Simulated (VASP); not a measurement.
# BiB (CsCl type) (Pm-3m) in VASP: single point with PBE

Aim: the single point of BiB (CsCl type) with PBE.

Everything below comes from runs of VASP 6.6.1. Logs are shortened: lines on timing, memory, paths and dates and some standing lists are left out, and cuts for length are marked.

## Step 1: The cell of the first run

Symmetry: Pm-3m, No. 221, cubic system. Conventional cell: a = 2.897 Å, b = 2.897 Å, c = 2.897 Å, α = 90.00°, β = 90.00°, γ = 90.00°. B (site symmetry m-3m) has 8 Bi at 2.51 Å and 6 B at 2.90 Å within 3.3 Å. Within 3.3 Å of Bi (site symmetry m-3m) lie 8 B at 2.51 Å and 6 Bi at 2.90 Å.

## Step 2: Single point, PBE

File INCAR:

```
PREC = Accurate
ENCUT = 500
EDIFF = 1E-6
ISMEAR = -1
SIGMA = 0.1
LREAL = F
LASPH = T
NELM = 120
ALGO = Normal
ISIF = 2
LWAVE = F
LCHARG = F
GGA = PE
NBANDS = 16
GGA_COMPAT = F
```

File KPOINTS:

```
Automatic mesh
0
Gamma
  14 14 14
```

File POSCAR:

```
BiB
1.0
    2.8966124333      0.0000000000      0.0000000000
    0.0000000000      2.8966124333      0.0000000000
    0.0000000000      0.0000000000      2.8966124333
B Bi
1 1
Direct
    0.0000000000      0.0000000000      0.0000000000
    0.5000000000      0.5000000000      0.5000000000
```

Potentials or basis: VASP PAW PBE potentials, release 64 (B, Bi_d).

Launch:

```bash
$ cat potpaw_PBE.64/B/POTCAR potpaw_PBE.64/Bi_d/POTCAR > POTCAR
$ mpirun -np 1 vasp_std > vasp.out
```

OUTCAR:

```text
PREC = Accurate
   ENCUT = 500
   EDIFF = 1E-6
   ISMEAR = -1
   LREAL = F
   LASPH = T
   NELM = 120
   ISIF = 2
   GGA = PE

 ion  position               nearest neighbor table
   1  0.000  0.000  0.000-   2 2.51   2 2.51   2 2.51   2 2.51   2 2.51   2 2.51   2 2.51   2 2.51

   2  0.500  0.500  0.500-   1 2.51   1 2.51   1 2.51   1 2.51   1 2.51   1 2.51   1 2.51   1 2.51

  LATTYP: Found a simple cubic cell.
 ALAT       =     2.8966124333

  Lattice vectors:

 A1 = (   2.8966124333,   0.0000000000,   0.0000000000)
 A2 = (   0.0000000000,   2.8966124333,   0.0000000000)
 A3 = (   0.0000000000,   0.0000000000,   2.8966124333)

Analysis of symmetry for initial positions (statically):
=====================================================================
 Subroutine PRICEL returns:
 Original cell was already a primitive cell.

 Routine SETGRP: Setting up the symmetry group for a
 simple cubic supercell.

 Subroutine GETGRP returns: Found 48 space group operations
 (whereof 48 operations were pure point group operations)
 out of a pool of 48 trial point group operations.

The static configuration has the point symmetry O_h .

Analysis of symmetry for dynamics (positions and initial velocities):
=====================================================================
 Subroutine PRICEL returns:
 Original cell was already a primitive cell.

 Routine SETGRP: Setting up the symmetry group for a
 simple cubic supercell.

 Subroutine GETGRP returns: Found 48 space group operations
 (whereof 48 operations were pure point group operations)
 out of a pool of 48 trial point group operations.

The dynamic configuration has the point symmetry O_h .

 Subroutine INISYM returns: Found 48 space group operations
 (whereof 48 operations are pure point group operations),
 and found     1 'primitive' translations

----------------------------------------------------------------------------------------

                                     Primitive cell

  volume of cell :      24.3036

  direct lattice vectors                    reciprocal lattice vectors
     2.896612433  0.000000000  0.000000000     0.345230860  0.000000000  0.000000000
     0.000000000  2.896612433  0.000000000     0.000000000  0.345230860  0.000000000
     0.000000000  0.000000000  2.896612433     0.000000000  0.000000000  0.345230860

  length of vectors
     2.896612433  2.896612433  2.896612433     0.345230860  0.345230860  0.345230860

  position of ions in fractional coordinates (direct lattice)
     0.000000000  0.000000000  0.000000000
     0.500000000  0.500000000  0.500000000

  ion indices of the primitive-cell ions
   primitive index   ion index
                 1           1
                 2           2

----------------------------------------------------------------------------------------

 KPOINTS: Automatic mesh

Automatic generation of k-mesh.
 Grid dimensions read from file:
 generate k-points for:   14   14   14

 Generating k-lattice:

  Cartesian coordinates                     Fractional coordinates (reciprocal lattice)
     0.024659347  0.000000000  0.000000000     0.071428571  0.000000000  0.000000000
     0.000000000  0.024659347  0.000000000     0.000000000  0.071428571  0.000000000
     0.000000000  0.000000000  0.024659347     0.000000000  0.000000000  0.071428571

  Length of vectors
     0.024659347  0.024659347  0.024659347

  Shift w.r.t. Gamma in fractional coordinates (k-lattice)
     0.000000000  0.000000000  0.000000000

 Subroutine IBZKPT returns following result:
 ===========================================

 Found    120 irreducible k-points:

 Following reciprocal coordinates:
            Coordinates               Weight
  0.000000  0.000000  0.000000      1.000000
  0.071429  0.000000  0.000000      6.000000
  0.142857  0.000000  0.000000      6.000000
  0.214286  0.000000  0.000000      6.000000
  0.285714  0.000000  0.000000      6.000000
  0.357143  0.000000  0.000000      6.000000
[... 16 lines left out ...]
  0.285714  0.214286  0.000000     24.000000
  0.357143  0.214286  0.000000     24.000000
 [... further k-points ...]
   k-points           NKPTS =    120   k-points in BZ     NKDIM =    120   number of bands    NBANDS=     16
   number of dos      NEDOS =    301   number of ions     NIONS =      2
   total plane-waves  NPLWV =  13824
   dimension x,y,z NGX =    24 NGY =   24 NGZ =   24
   dimension x,y,z NGXF=    48 NGYF=   48 NGZF=   48
   ions per type =               1   1
   NGX,Y,Z   is equivalent  to a cutoff of  13.77, 13.77, 13.77 a.u.
   NGXF,Y,Z  is equivalent  to a cutoff of  27.55, 27.55, 27.55 a.u.
 SYSTEM =  unknown system
   PREC   = accura    normal or accurate (medium, high low for compatibility)
   ISTART =      0    job   : 0-new  1-cont  2-samecut
   ICHARG =      2    charge: 1-file 2-atom 10-const
   ISPIN  =      1    spin polarized calculation?
   LNONCOLLINEAR =      F non collinear calculations
   LSORBIT =      F    spin-orbit coupling
   LASPH  =      T    aspherical Exc in radial PAW
   ENCUT  =  500.0 eV  36.75 Ry    6.06 a.u.   5.28  5.28  5.28*2*pi/ulx,y,z
   NELM   =    120;   NELMIN=  2; NELMDL= -5     # of ELM steps
   EDIFF  = 0.1E-05   stopping-criterion for ELM
   LREAL  =      F    real-space projection
   EDIFFG = 0.1E-04   stopping-criterion for IOM
   NSW    =      0    number of steps for IOM
   IBRION =     -1    ionic relax: 0-MD 1-quasi-New 2-CG
   NFREE  =      0    steps in history (QN), initial steepest desc. (CG)
   ISIF   =      2    stress and relaxation
   ISYM   =      2    0-nonsym 1-usesym 2-fastsym
   POTIM  = 0.5000    time-step for ionic-motion
   TEBEG  =    0.0;   TEEND  =   0.0 temperature during run
   PSTRESS=    0.0 pullay stress
   NELECT =      18.0000    total number of electrons
   NUPDOWN=      -1.0000    fix difference up-down
   EMIN   =  10.00;   EMAX   =-10.00  energy-range for DOS
   EFERMI =   0.00;   METHOD = LEGACY
   ISMEAR =    -1;   SIGMA  =   0.10  broadening in eV -4-tet -1-fermi 0-gaus
   EFERMI_NEDOS =   21; number of points for ismear=-14 and -15
   IALGO  =     38    algorithm
   IMIX   =      4    mixing-type and parameters
     AMIX     =   0.40;   BMIX     =  1.00
     AMIX_MAG =   1.60;   BMIX_MAG =  1.00
  volume/ion in A,a.u.               =      12.15        82.00
  Fermi-wavevector in a.u.,A,eV,Ry     =   1.481183  2.799029 29.849848  2.193902
  Thomas-Fermi vector in A             =   2.595125
   LORBIT       =      0    0 simple, 1 ext, 2 COOP (PROOUT), +10 PAW based schemes
   GGA     = PE    functional components
   LHFCALC =     F    Hartree Fock is set to
   AEXX    =    0.0000 exact exchange contribution
   IVDW    =     0    specifies the selected vdW correction
   LEPSILON=     F    determine dielectric tensor
   LRPA    =     F    only Hartree local field effects (RPA)
 non-spin polarized calculation
  energy-cutoff  :      500.00
  volume of cell :       24.30
 maximum number of plane-waves:       628
 NGX is ok and might be reduce to    24

 number of electron      18.0000002 magnetization

 Free energy of the ion-electron system (eV)
  ---------------------------------------------------
  ext. energy  EPLUGINS =         0.00000000
  ---------------------------------------------------
  free energy    TOTEN  =        -4.95588358 eV

  energy without entropy =       -4.92803821  energy(sigma->0) =       -4.94196090

 E-fermi :  14.4819     XC(G=0): -13.1069

 val. band max:       14.4658316424   @ k =   0.3571   0.2857   0.2143
 cond. band min:      14.5682572881   @ k =   0.5000   0.3571   0.2143
 fundamental gap:      0.1024256457
 Fermi energy:        14.4818995172

 k-point     1 :       0.0000    0.0000    0.0000
  band No.  band energies     occupation
      1      -9.7953      2.00000
      2      -9.7953      2.00000
      3      -8.8025      2.00000
      4      -8.8025      2.00000
      5      -8.8025      2.00000
      6      -3.9385      2.00000
[... 8 lines left out ...]
     15      27.3229      0.00000
     16      30.9349      0.00000

 k-point     2 :       0.0714    0.0000    0.0000
  band No.  band energies     occupation
      1      -9.7923      2.00000
      2      -9.7608      2.00000
      3      -8.8177      2.00000
      4      -8.8177      2.00000
      5      -8.8012      2.00000
      6      -3.8408      2.00000
[... 8 lines left out ...]
     15      27.0902      0.00000
     16      30.4838      0.00000

 k-point     3 :       0.1429    0.0000    0.0000
  band No.  band energies     occupation
      1      -9.7839      2.00000
      2      -9.6648      2.00000
      3      -8.8600      2.00000
      4      -8.8600      2.00000
      5      -8.7974      2.00000
      6      -3.5453      2.00000
[... 8 lines left out ...]
     15      26.7120      0.00000
     16      29.5029      0.00000

 k-point     4 :       0.2143    0.0000    0.0000
  band No.  band energies     occupation
      1      -9.7717      2.00000
      2      -9.5284      2.00000
      3      -8.9203      2.00000
      4      -8.9203      2.00000
      5      -8.7920      2.00000
      6      -3.0470      2.00000
[... 8 lines left out ...]
     15      27.2066      0.00000
     16      28.4421      0.00000

 k-point     5 :       0.2857    0.0000    0.0000
  band No.  band energies     occupation
      1      -9.7582      2.00000
      2      -9.3805      2.00000
      3      -8.9864      2.00000
      4      -8.9864      2.00000
      5      -8.7859      2.00000
      6      -2.3457      2.00000
[... 8 lines left out ...]
     15      27.5014      0.00000
     16      28.9692      0.00000

 k-point     6 :       0.3571    0.0000    0.0000
  band No.  band energies     occupation
      1      -9.7459      2.00000
      2      -9.2505      2.00000
      3      -9.0452      2.00000
      4      -9.0452      2.00000
      5      -8.7805      2.00000
      6      -1.4607      2.00000
[... 8 lines left out ...]
     15      26.7704      0.00000
     16      31.2328      0.00000

 k-point     7 :       0.4286    0.0000    0.0000
  band No.  band energies     occupation
      1      -9.7373      2.00000
      2      -9.1623      2.00000
      3      -9.0855      2.00000
      4      -9.0855      2.00000
      5      -8.7767      2.00000
      6      -0.4842      2.00000
[... 8 lines left out ...]
     15      26.3049      0.00000
     16      33.4353      0.00000

 k-point     8 :       0.5000    0.0000    0.0000
  band No.  band energies     occupation
      1      -9.7343      2.00000
      2      -9.1312      2.00000
      3      -9.0997      2.00000
      4      -9.0997      2.00000
      5      -8.7753      2.00000
      6       0.1042      2.00000
[... 8 lines left out ...]
     15      26.1444      0.00000
     16      33.6312      0.00000

 k-point     9 :       0.0714    0.0714    0.0000
  band No.  band energies     occupation
      1      -9.7737      2.00000
      2      -9.7415      2.00000
      3      -8.8334      2.00000
      4      -8.8179      2.00000
      5      -8.8147      2.00000
      6      -3.7431      2.00000
[... 8 lines left out ...]
     15      27.2071      0.00000
     16      30.3019      0.00000
[... 172 lines left out ...]
 k-point    19 :       0.3571    0.1429    0.0000
  band No.  band energies     occupation
      1      -9.6554      2.00000
      2      -9.1746      2.00000
      3      -9.1313      2.00000
      4      -9.0360      2.00000
      5      -8.8333      2.00000
      6      -1.0758      2.00000
[... 8 lines left out ...]
     15      28.5178      0.00000
     16      31.1349      0.00000

 k-point    20 :       0.4286    0.1429    0.0000
  band No.  band energies     occupation
      1      -9.6459      2.00000
      2      -9.1761      2.00000
      3      -9.0823      2.00000
      4      -9.0755      2.00000
      5      -8.8288      2.00000
      6      -0.1070      2.00000
[... 8 lines left out ...]
     15      28.0664      0.00000
     16      31.6923      0.00000

 k-point    21 :       0.5000    0.1429    0.0000
  band No.  band energies     occupation
      1      -9.6425      2.00000
      2      -9.1919      2.00000
      3      -9.0896      2.00000
      4      -9.0496      2.00000
      5      -8.8272      2.00000
      6       0.4724      2.00000
[... 8 lines left out ...]
     15      27.8878      0.00000
     16      31.9398      0.00000

 k-point    22 :       0.2143    0.2143    0.0000
  band No.  band energies     occupation
      1      -9.6365      2.00000
      2      -9.3503      2.00000
      3      -9.0673      2.00000
      4      -8.9134      2.00000
      5      -8.8975      2.00000
      6      -2.1599      2.00000
[... 8 lines left out ...]
     15      27.4830      0.00000
     16      29.6831      0.00000

 k-point    23 :       0.2857    0.2143    0.0000
  band No.  band energies     occupation
      1      -9.6032      2.00000
      2      -9.2068      2.00000
      3      -9.1486      2.00000
      4      -8.9700      2.00000
      5      -8.8960      2.00000
      6      -1.4652      2.00000
[... 8 lines left out ...]
     15      28.6785      0.00000
     16      29.7060      0.00000

 k-point    24 :       0.3571    0.2143    0.0000
  band No.  band energies     occupation
      1      -9.5818      2.00000
      2      -9.2206      2.00000
      3      -9.0708      2.00000
      4      -9.0263      2.00000
      5      -8.8889      2.00000
      6      -0.5900      2.00000
[... 8 lines left out ...]
     15      29.8669      0.00000
     16      30.1017      0.00000

 [... further k-points ...]

------------------------ aborting loop because EDIFF is reached ----------------------------------------

  FORCE on cell =-STRESS in cart. coord.  units (eV):
  Direction    XX          YY          ZZ          XY          YZ          ZX
  --------------------------------------------------------------------------------------
  -------------------------------------------------------------------------------------
  Total       13.3607103     13.3607103     13.3607103      0.0000000      0.0000000     -0.0000000
  in kB      880.7830682    880.7830682    880.7830682      0.0000000      0.0000000     -0.0000000
  external PRESSURE =     880.7830682 kB  Pullay stress =       0.0000000 kB

 VOLUME and BASIS-vectors are now :
 -----------------------------------------------------------------------------
  energy-cutoff  :      500.00
  volume of cell :       24.30
      direct lattice vectors                 reciprocal lattice vectors
     2.896612433  0.000000000  0.000000000     0.345230860  0.000000000  0.000000000
     0.000000000  2.896612433  0.000000000     0.000000000  0.345230860  0.000000000
     0.000000000  0.000000000  2.896612433     0.000000000  0.000000000  0.345230860

 POSITION                                       TOTAL-FORCE (eV/Angst)
 -----------------------------------------------------------------------------------
      0.00000      0.00000      0.00000         0.000000      0.000000      0.000000
      1.44831      1.44831      1.44831         0.000000      0.000000      0.000000
 -----------------------------------------------------------------------------------
    total drift:                                0.000000     -0.000000     -0.000000

  FREE ENERGIE OF THE ION-ELECTRON SYSTEM (eV)
  ---------------------------------------------------
  free  energy   TOTEN  =        -4.9558835780 eV

  energy  without entropy=       -4.9280382130  energy(sigma->0) =       -4.94196090
```

Wall time 20 s (1 thread of Intel Xeon 8481C, shared host); peak memory 0.17 GiB.

What came out:

```
Free energy            : -4.9559 eV
Pressure               : 88.1 GPa
Band gap on the k mesh : zero (bands 9 and 10 overlap by 5.95 eV)
```

Caveat: the cell stands under pressure; spin-orbit coupling is left out, which moves the levels of the heavy elements.

The gap in the log of VASP goes by the Fermi energy; the results here count the filled bands.